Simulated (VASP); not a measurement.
# MgMoH4 (P4/mmm) in VASP: a series of runs, part 2 of 2

VASP 6.6.1. The steps go on from the part before.

### Step 5. Relaxation of cell and atoms, PBE

Input file INCAR:

```
SYSTEM = MgMoH4
ALGO = Normal ; EDIFF = 1E-6
EDIFFG = -0.04 ; ENCUT = 600
GGA = PE ; IBRION = 2
ISIF = 3 ; ISMEAR = 0
LASPH = .TRUE. ; LCHARG = .FALSE.
LREAL = .FALSE. ; LWAVE = .FALSE.
NELM = 80 ; NSW = 90
PREC = Accurate ; SIGMA = 0.1
```

Input file KPOINTS:

```
k-points
0
G
  6 6 4
  0 0 0
```

Input file POSCAR:

```
MgMoH4
1.0
    3.1650289558      0.0000000000      0.0000000000
    0.0000000000      3.1650289558      0.0000000000
    0.0000000000      0.0000000000      4.5954000880
Mg H Mo
1 4 1
Direct
    0.5000000000      0.5000000000      0.5000000000
    0.5000000000      0.0000000000      0.2260243222
    0.0000000000      0.5000000000      0.7739756778
    0.5000000000      0.0000000000      0.7739756778
    0.0000000000      0.5000000000      0.2260243222
    0.0000000000      0.0000000000      0.0000000000
```

Started as:

```console
cat potpaw_PBE.64/Mg/POTCAR potpaw_PBE.64/H/POTCAR potpaw_PBE.64/Mo_sv/POTCAR > POTCAR
mpirun -np 1 vasp_std > vasp.out
```

Wall time 40 s (1 thread of Intel Xeon Platinum 8488C (Sapphire Rapids), shared host); peak memory 0.2 GiB.

Results (log left out):

```yaml
Free_energy: -26.1649 eV
Relaxed_volume: 7.64 Å³/atom
Relaxed_cell: a = 3.178 Å, b = 3.178 Å, c = 4.536 Å, α = 90.00°, β = 90.00°, γ = 90.00°
Space_group_after_relaxing_to_0.1_Å: P4/mmm (No. 123)
Energy_gained_by_relaxing: 0.8 meV/atom
Ionic_steps: 3
Pressure_after_relaxing: 0.3 GPa
Largest_force_after_relaxing: 0.014 eV/Å
Band_gap_on_the_k_mesh: zero (bands 10 and 11 overlap by 0.65 eV)
```

Forces on the atoms (eV/Å):
```
Mg   0.000  0.000  0.000
H    0.000  0.000  0.014
H    0.000  0.000 -0.014
H    0.000  0.000 -0.014
H    0.000  0.000  0.014
Mo   0.000  0.000  0.000
```

Stress tensor (GPa, compression positive):
```
 0.49  0.00  0.00
 0.00  0.49  0.00
 0.00  0.00 -0.02
```

Step by step:
| step | energy change (eV) | largest force (eV/Å) | pressure (GPa) | volume (Å³) |
| --- | --- | --- | --- | --- |
| 1 | 0.0000 | 0.0120 | -0.21 | 46.03 |
| 2 | -0.0023 | 0.0036 | -0.04 | 45.97 |
| 3 | -0.0048 | 0.0142 | 0.32 | 45.82 |

Final structure:
```cif
data_structure
_symmetry_space_group_name_H-M 'P 1'
_symmetry_Int_Tables_number 1
_cell_length_a 3.1784
_cell_length_b 3.1784
_cell_length_c 4.5357
_cell_angle_alpha 90.000
_cell_angle_beta 90.000
_cell_angle_gamma 90.000
_cell_volume 45.82
loop_
_atom_site_label
_atom_site_type_symbol
_atom_site_fract_x
_atom_site_fract_y
_atom_site_fract_z
_atom_site_occupancy
Mg1 Mg 0.50000 0.50000 0.50000 1
H1 H 0.50000 0.00000 0.22563 1
H2 H 0.00000 0.50000 0.77437 1
H3 H 0.50000 0.00000 0.77437 1
H4 H 0.00000 0.50000 0.22563 1
Mo1 Mo 0.00000 0.00000 0.00000 1
```

Levels at points of the mesh, in eV from the Fermi level:
```tsv
k point	band 7	band 8	band 9	band 10	band 11	band 12	band 13	band 14
(0.00, 0.00, 0.00)	-5.73	-3.25	-0.19	-0.19	0.19	1.22	4.17	4.38
(0.50, 0.00, 0.00)	-6.44	-3.12	-2.40	-0.39	0.17	2.46	3.65	6.12
(0.50, 0.50, 0.00)	-5.65	-5.65	-3.95	-1.58	1.88	4.53	4.56	4.64
(0.00, 0.00, 0.50)	-6.20	-1.41	-1.25	-0.43	-0.43	1.23	4.79	7.04
(0.50, 0.00, 0.50)	-5.62	-5.60	-0.68	-0.36	-0.01	2.69	2.76	5.86
(0.50, 0.50, 0.50)	-4.36	-4.36	-3.62	0.22	1.76	1.88	1.89	3.75
```

### Step 6. Relaxation of cell and atoms, PBE

This run uses another cell than the first one, of 13.69 Å³/atom.

Input file INCAR:

```
PREC     = Accurate       # precision mode
ENCUT    = 600            # plane-wave cutoff, eV
EDIFF    = 1E-6           # SCF threshold, eV
ISMEAR   = 0              # smearing method
SIGMA    = 0.1            # smearing width, eV
LREAL    = F              # projectors in reciprocal space
LASPH    = T              # aspherical terms in the spheres
NELM     = 80             # most SCF steps
ALGO     = Normal         # electronic algorithm
ISIF     = 3              # what is computed and relaxed
LWAVE    = F              # write WAVECAR
LCHARG   = F              # write CHGCAR
GGA      = PE             # functional
IBRION   = 2              # ionic algorithm
NSW      = 90             # ionic steps
EDIFFG   = -0.04          # ionic threshold
```

Input file KPOINTS:

```
regular mesh
0
Gamma
  4 4 4
```

Input file POSCAR:

```
MgMoH4
1.0
    3.8726432800      0.0000000000      0.0000000000
    0.0000000000      3.8726432800      0.0000000000
    0.0000000000      0.0000000000      5.4767446500
Mg H Mo
1 4 1
Direct
    0.5000000000      0.5000000000      0.5000000000
    0.5000000000      0.0000000000      0.2500000000
    0.0000000000      0.5000000000      0.7500000000
    0.5000000000      0.0000000000      0.7500000000
    0.0000000000      0.5000000000      0.2500000000
    0.0000000000      0.0000000000      0.0000000000
```

Potentials or basis: VASP PAW PBE potentials, release 64 (Mg, H, Mo_sv).

Started as:

```console
cat potpaw_PBE.64/Mg/POTCAR potpaw_PBE.64/H/POTCAR potpaw_PBE.64/Mo_sv/POTCAR > POTCAR
mpirun -np 1 vasp_std > vasp.out
```

Wall time 2 min (1 thread of Intel Xeon Platinum 8488C (Sapphire Rapids), shared host); peak memory 0.24 GiB.

It converged, with:

| Item | Value |
| --- | --- |
| Free energy | -26.1751 eV |
| Relaxed volume | 7.66 Å³/atom |
| Relaxed cell | a = 3.164 Å, b = 3.164 Å, c = 4.590 Å, α = 90.00°, β = 90.00°, γ = 90.00° |
| Space group after relaxing (to 0.1 Å) | P4/mmm (No. 123) |
| Energy gained by relaxing | 759.7 meV/atom |
| Ionic steps | 9 |
| Pressure after relaxing | 0.0 GPa |
| Largest force after relaxing | 0.013 eV/Å |
| Band gap on the k mesh | zero (bands 10 and 11 overlap by 0.59 eV) |

Forces on the atoms (eV/Å):
```
Mg   0.000  0.000  0.000
H    0.000  0.000  0.013
H    0.000  0.000 -0.013
H    0.000  0.000 -0.013
H    0.000  0.000  0.013
Mo   0.000  0.000  0.000
```

Stress tensor (GPa, compression positive):
```
-0.01  0.00  0.00
 0.00 -0.01  0.00
 0.00  0.00  0.09
```

The path:
| step | energy change (eV) | largest force (eV/Å) | pressure (GPa) | volume (Å³) |
| --- | --- | --- | --- | --- |
| 1 | 0.0000 | 0.7465 | -22.90 | 82.14 |
| 2 | -3.1368 | 0.7200 | -21.16 | 61.00 |
| 3 | -4.4414 | 0.4293 | -7.50 | 48.49 |
| 4 | -4.5042 | 0.1850 | 5.22 | 43.79 |
| 5 | -4.5265 | 0.2813 | 0.16 | 45.39 |
| 6 | -4.5243 | 0.2472 | 1.93 | 44.80 |
| 7 | -4.5442 | 0.1799 | 0.28 | 45.49 |
| 8 | -4.5530 | 0.0985 | -1.66 | 46.41 |
| 9 | -4.5585 | 0.0127 | 0.03 | 45.94 |

Final structure:
```
Mg H Mo
1.0
     3.16381    0.00000    0.00000
     0.00000    3.16381    0.00000
     0.00000    0.00000    4.58970
Mg H Mo
1 4 1
Direct
  0.50000 0.50000 0.50000
  0.50000 0.00000 0.22624
  0.00000 0.50000 0.77376
  0.50000 0.00000 0.77376
  0.00000 0.50000 0.22624
  0.00000 0.00000 0.00000
```

Levels at points of the mesh, in eV from the Fermi level:
```tsv
k point	band 6	band 7	band 8	band 9	band 10	band 11	band 12	band 13	band 14
(0.00, 0.00, 0.00)	-6.37	-5.79	-3.22	-0.12	-0.12	0.26	1.25	4.17	4.23
(0.50, 0.00, 0.00)	-7.04	-6.44	-3.12	-2.34	-0.37	0.25	2.54	3.62	6.37
(0.50, 0.50, 0.00)	-5.81	-5.51	-5.51	-3.92	-1.47	1.94	4.54	4.62	4.69
(0.00, 0.00, 0.50)	-8.67	-6.10	-1.29	-1.27	-0.34	-0.34	1.26	4.64	6.95
(0.50, 0.00, 0.50)	-7.27	-5.55	-5.53	-0.70	-0.34	0.08	2.63	2.84	5.87
(0.50, 0.50, 0.50)	-6.74	-4.26	-4.26	-3.62	0.25	1.85	1.94	1.98	3.71
```

Caveat: the k points lie up to 0.50 Å⁻¹ apart in the final cell, too coarse for converged energies and pressures of a metal; the volume moved by over 15 % at a fixed basis, so the end points are rough.

### Step 7. Summary

```tsv
task	cell	k mesh	cutoff (eV)	gap on the mesh (eV)	pressure (GPa)	relaxed volume (Å³/atom)	largest force (eV/Å)
single point	a = 3.165, b = 3.165, c = 4.595 Å, 6 atoms, atomic positions A	4 × 4 × 4	520	none	-0.4	-	0.01
single point	a = 3.184, b = 3.184, c = 4.535 Å, 6 atoms, atomic positions B	6 × 6 × 4	520	none	-0.2	-	0.01
single point	a = 3.873, b = 3.873, c = 5.477 Å, 6 atoms, atomic positions C	4 × 4 × 4	520	none	-22.9	-	0.75
relaxation of cell and atoms	relaxed from a = 3.165, b = 3.165, c = 4.595 Å, 6 atoms, atomic positions A	6 × 6 × 4	600	none	0.3	7.64	0.01
relaxation of cell and atoms	relaxed from a = 3.873, b = 3.873, c = 5.477 Å, 6 atoms, atomic positions C	4 × 4 × 4	600	none	0.0	7.66	0.01
```

Alike in all rows: level PBE; potentials or basis VASP PAW PBE potentials, release 64 (Mg, H, Mo_sv); no spin polarisation; smearing gaussian 0.1 eV.

Caveats: some runs use coarse meshes; the volume moved by over 15 % at a fixed basis, so the end points are rough (at least some runs).

Total energies depend on the potentials used, so only differences within one code and one set of settings carry meaning.
